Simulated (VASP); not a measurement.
# InGaP2 (P-4m2) in VASP: notebook, part 2 of 3

VASP 6.6.1. Earlier steps stand in the parts before.

**3. Single point, PBE**

This run uses another cell than the first one, of 22.90 Å³/atom, 1.034 times its volume.

INCAR

```
SYSTEM = InGaP2
PREC = Accurate
ENCUT = 500
EDIFF = 1E-6
ISMEAR = 0
SIGMA = 0.01
LREAL = .FALSE.
LASPH = .TRUE.
NELM = 120
ALGO = Normal
ISIF = 2
LWAVE = .FALSE.
LCHARG = .FALSE.
GGA = PE
NBANDS = 26
GGA_COMPAT = .FALSE.
```

KPOINTS

```
Automatic mesh
0
G
  6 6 4
  0 0 0
```

POSCAR

```
InGaP2
1.0
    4.0043302166      0.0000000000      0.0000000000
    0.0000000000      4.0043302166      0.0000000000
    0.0000000000      0.0000000000      5.7125965215
Ga P In
1 2 1
Direct
    0.0000000000      0.0000000000      0.0000000000
    0.0000000000      0.5000000000      0.2286480191
    0.5000000000      0.0000000000      0.7713519809
    0.5000000000      0.5000000000      0.5000000000
```

Potentials or basis: VASP PAW PBE potentials, release 64 (Ga_d, P, In_d).

Command:

```
cat potpaw_PBE.64/Ga_d/POTCAR potpaw_PBE.64/P/POTCAR potpaw_PBE.64/In_d/POTCAR > POTCAR
mpirun -np 1 vasp_std > vasp.out
```

OUTCAR:

```text
SYSTEM = InGaP2
   PREC = Accurate
   ENCUT = 500
   EDIFF = 1E-6
   ISMEAR = 0
   LREAL = .FALSE.
   LASPH = .TRUE.
   NELM = 120
   ISIF = 2
   GGA = PE

 ion  position               nearest neighbor table
   1  0.000  0.000  0.000-   2 2.39   3 2.39   2 2.39   3 2.39
   2  0.000  0.500  0.229-   1 2.39   1 2.39   4 2.53   4 2.53
   3  0.500  0.000  0.771-   1 2.39   1 2.39   4 2.53   4 2.53
   4  0.500  0.500  0.500-   2 2.53   3 2.53   3 2.53   2 2.53

  LATTYP: Found a simple tetragonal cell.
 ALAT       =     4.0043302166
 C/A-ratio  =     1.4266047535

  Lattice vectors:

 A1 = (   4.0043302166,   0.0000000000,   0.0000000000)
 A2 = (   0.0000000000,   4.0043302166,   0.0000000000)
 A3 = (   0.0000000000,   0.0000000000,   5.7125965215)

Analysis of symmetry for initial positions (statically):
=====================================================================
 Subroutine PRICEL returns:
 Original cell was already a primitive cell.

 Routine SETGRP: Setting up the symmetry group for a
 simple tetragonal supercell.

 Subroutine GETGRP returns: Found  8 space group operations
 (whereof  8 operations were pure point group operations)
 out of a pool of 16 trial point group operations.

The static configuration has the point symmetry D_2d.

Analysis of symmetry for dynamics (positions and initial velocities):
=====================================================================
 Subroutine PRICEL returns:
 Original cell was already a primitive cell.

 Routine SETGRP: Setting up the symmetry group for a
 simple tetragonal supercell.

 Subroutine GETGRP returns: Found  8 space group operations
 (whereof  8 operations were pure point group operations)
 out of a pool of 16 trial point group operations.

The dynamic configuration has the point symmetry D_2d.

 Subroutine INISYM returns: Found  8 space group operations
[... 118 lines left out ...]
   IALGO  =     38    algorithm
   IMIX   =      4    mixing-type and parameters
     AMIX     =   0.40;   BMIX     =  1.00
     AMIX_MAG =   1.60;   BMIX_MAG =  1.00
  volume/ion in A,a.u.               =      22.90       154.54
  Fermi-wavevector in a.u.,A,eV,Ry     =   1.199162  2.266088 19.565038  1.437990
  Thomas-Fermi vector in A             =   2.335032
   LORBIT       =      0    0 simple, 1 ext, 2 COOP (PROOUT), +10 PAW based schemes
   GGA     = PE    functional components
   LHFCALC =     F    Hartree Fock is set to
   AEXX    =    0.0000 exact exchange contribution
   IVDW    =     0    specifies the selected vdW correction
   LEPSILON=     F    determine dielectric tensor
   LRPA    =     F    only Hartree local field effects (RPA)
 non-spin polarized calculation
 Gauss-broadening in eV      SIGMA  =   0.01
  energy-cutoff  :      500.00
  volume of cell :       91.60
 maximum number of plane-waves:      2357
 NGX is ok and might be reduce to    30
   NGX = 15   NGY = 15   NGZ = 21

 number of electron      36.0000000 magnetization

 Free energy of the ion-electron system (eV)
  ---------------------------------------------------
  ext. energy  EPLUGINS =         0.00000000
  ---------------------------------------------------
  free energy    TOTEN  =       -17.40955861 eV

  energy without entropy =      -17.40955861  energy(sigma->0) =      -17.40955861

 E-fermi :   4.9929     XC(G=0):  -9.5009

 val. band max:        4.9232151978   @ k =   0.0000   0.0000   0.0000
 cond. band min:       5.8416971966   @ k =   0.0000   0.0000   0.0000
 fundamental gap:      0.9184819988
 Fermi energy:         4.9928607646

 k-point     1 :       0.0000    0.0000    0.0000
  band No.  band energies     occupation
      1      -9.7755      2.00000
      2      -9.6986      2.00000
      3      -9.6986      2.00000
      4      -9.6585      2.00000
      5      -9.6128      2.00000
      6      -9.3835      2.00000
[... 685 lines left out ...]
     25      12.3758      0.00000
     26      12.6927      0.00000

 [... further k-points ...]

------------------------ aborting loop because EDIFF is reached ----------------------------------------

  FORCE on cell =-STRESS in cart. coord.  units (eV):
  Direction    XX          YY          ZZ          XY          YZ          ZX
  --------------------------------------------------------------------------------------
  -------------------------------------------------------------------------------------
  Total        1.1292071      1.1292071      1.0909679      0.0000000      0.0000000     -0.0000000
  in kB       19.7510815     19.7510815     19.0822355      0.0000000      0.0000000     -0.0000000
  external PRESSURE =      19.5281328 kB  Pullay stress =       0.0000000 kB

 VOLUME and BASIS-vectors are now :
 -----------------------------------------------------------------------------
  energy-cutoff  :      500.00
  volume of cell :       91.60
      direct lattice vectors                 reciprocal lattice vectors
     4.004330217  0.000000000  0.000000000     0.249729654  0.000000000  0.000000000
     0.000000000  4.004330217  0.000000000     0.000000000  0.249729654  0.000000000
     0.000000000  0.000000000  5.712596522     0.000000000  0.000000000  0.175051747

 POSITION                                       TOTAL-FORCE (eV/Angst)
 -----------------------------------------------------------------------------------
      0.00000      0.00000      0.00000        -0.000000      0.000000      0.000000
      0.00000      2.00217      1.30617        -0.000000      0.000000      0.013897
      2.00217      0.00000      4.40642        -0.000000      0.000000     -0.013897
      2.00217      2.00217      2.85630         0.000000     -0.000000      0.000000
 -----------------------------------------------------------------------------------
    total drift:                                0.000000      0.000000      0.000000

  FREE ENERGIE OF THE ION-ELECTRON SYSTEM (eV)
  ---------------------------------------------------
  free  energy   TOTEN  =       -17.4095586071 eV

  energy  without entropy=      -17.4095586071  energy(sigma->0) =      -17.40955861
```

stdout:

```text
POSCAR found type information on POSCAR GaP In
 POSCAR found :  3 types and       4 ions
 scaLAPACK will be used
 LDA part: xc-table for (Slater+PW92), standard interpolation
 POSCAR, INCAR and KPOINTS ok, starting setup
 FFT: planning ... GRIDC
 FFT: planning ... GRID_SOFT
 FFT: planning ... GRID
 WAVECAR not read
 entering main loop
```

Wall time 34 s (1 thread of Intel Xeon 6975P-C (Granite Rapids), shared host); peak memory 0.22 GiB.

Results:

```yaml
Free_energy: -17.4096 eV
Pressure: 2.0 GPa
Largest_force: 0.014 eV/Å
Band_gap_on_the_k_mesh: 0.92 eV, direct
```

Forces on the atoms (eV/Å):
```
Ga   0.000  0.000  0.000
P    0.000  0.000  0.014
P    0.000  0.000 -0.014
In   0.000  0.000  0.000
```

Levels at points of the mesh, in eV from the valence-band top:
```tsv
k point	band 16	band 17	band 18	band 19	band 20	band 21
(0.00, 0.00, 0.00)	-0.19	0.00	0.00	0.92	1.76	2.08
(0.50, 0.00, 0.00)	-2.98	-1.47	-0.82	2.44	3.60	4.89
(0.50, 0.50, 0.00)	-2.51	-2.51	-2.31	1.67	1.67	1.80
(0.00, 0.00, 0.50)	-1.93	-1.19	-1.19	2.11	2.18	3.30
(0.50, 0.00, 0.50)	-1.11	-1.07	-0.72	1.19	1.69	4.33
(0.50, 0.50, 0.50)	-3.20	-3.15	-3.15	4.41	4.43	4.43
```

Caveat: spin-orbit coupling is left out, which moves the levels of the heavy elements. A k mesh can miss the band edges.

[end of part 2 of 3]
